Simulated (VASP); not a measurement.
P, 1 atom in the cell. The structure is cubic, space group Pm-3m (No. 221). Conventional cell: a = 2.341 Å, b = 2.341 Å, c = 2.341 Å, α = 90.00°, β = 90.00°, γ = 90.00°. Within 3.1 Å of P (site symmetry m-3m) lie 6 P at 2.34 Å. This isn't the form of P at room conditions, which is orthorhombic.

```yaml
Program: VASP 6.6.1
Task: single point
Functional: LDA
Potentials_or_basis: VASP PAW LDA potentials, release 64 (P)
Cutoff: 500 eV
k_mesh: 15 × 15 × 15
Occupations: fermi-dirac, width 0.1 eV
Spin: no spin polarisation
Dipole_correction: no
Further_INCAR_settings: ALGO = Normal; EDIFF = 1e-06; NBANDS = 8
```

Potentials or basis: VASP PAW LDA potentials, release 64 (P).

Run with:

```bash
$ cat potpaw_LDA.64/P/POTCAR > POTCAR
$ mpirun -np 1 vasp_std > vasp.out
```

Hardware: 1 thread of Intel Xeon 8259CL, on a shared host.

**Question.** How long does it take, and how much memory?

**Answer.** Wall time 12 s on 1 thread of Intel Xeon 8259CL, on a shared host, peak memory 0.11 GiB. Counts: scf iterations 9, k points 120.
